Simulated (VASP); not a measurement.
Al2O3: single point with PBE

Crystal: Al2O3.

```xyz
10
Lattice="2.3803 1.3742 4.3319 -2.3803 1.3742 4.3319 0.0000 -2.7485 4.3319" Properties=species:S:1:pos:R:3 pbc="T T T"
Al    0.0000    0.0000    4.5765
Al    0.0000    0.0000    1.9213
Al    0.0000    0.0000    8.4191
Al    0.0000    0.0000   11.0743
O    -0.9203    1.3742    7.5808
O    -0.7300   -1.4841    7.5808
O     1.6503    0.1099    7.5808
O     0.9203   -1.3742    5.4148
O     0.7300    1.4841    5.4148
O    -1.6503   -0.1099    5.4148
```

```json
{
  "Program": "VASP 6.6.1",
  "Task": "single point",
  "Functional": "PBE",
  "Potentials or basis": "VASP PAW PBE potentials, release 64 (Al, O)",
  "Cutoff": "600 eV",
  "k mesh": "4 × 4 × 4",
  "Occupations": "gaussian, width 0.01 eV",
  "Spin": "no spin polarisation"
}
```

```json
{
  "Pressure": "6.9 GPa",
  "Largest force": "0.028 eV/Å",
  "Band gap on the k mesh": "6.22 eV"
}
```

Forces on the atoms (eV/Å):
```
Al   0.000  0.000 -0.028
Al   0.000  0.000  0.028
Al   0.000  0.000  0.028
Al   0.000  0.000 -0.028
O   -0.027  0.000  0.000
O    0.014 -0.024  0.000
O    0.014  0.024  0.000
O    0.027  0.000  0.000
O   -0.014  0.024  0.000
O   -0.014 -0.024  0.000
```

Stress tensor (GPa, compression positive):
```
7.07 0.00 0.00
0.00 7.07 0.00
0.00 0.00 6.43
```

Levels at points of the mesh, in eV from the valence-band top:
| k point | band 20 | band 21 | band 22 | band 23 | band 24 | band 25 | band 26 | band 27 | band 28 | band 29 |
| --- | --- | --- | --- | --- | --- | --- | --- | --- | --- | --- |
| (0.00, 0.00, 0.00) | -0.50 | -0.50 | -0.04 | -0.04 | 0.00 | 6.22 | 9.14 | 10.73 | 11.52 | 11.52 |
| (0.50, 0.00, 0.00) | -1.33 | -0.91 | -0.91 | -0.27 | -0.27 | 9.47 | 9.47 | 9.63 | 9.63 | 11.79 |
| (0.50, 0.50, 0.00) | -1.30 | -1.03 | -0.92 | -0.74 | -0.26 | 9.64 | 9.72 | 9.93 | 10.40 | 11.13 |
| (0.50, 0.50, 0.50) | -2.00 | -0.38 | -0.38 | -0.38 | -0.38 | 8.67 | 8.67 | 11.08 | 11.08 | 12.49 |

Wall time 110 s on 1 thread of Intel Xeon 8259CL, on a shared host, peak memory 0.25 GiB.

Caveat: the cell stands under pressure. As with any semilocal functional, this PBE gap is likely too small.
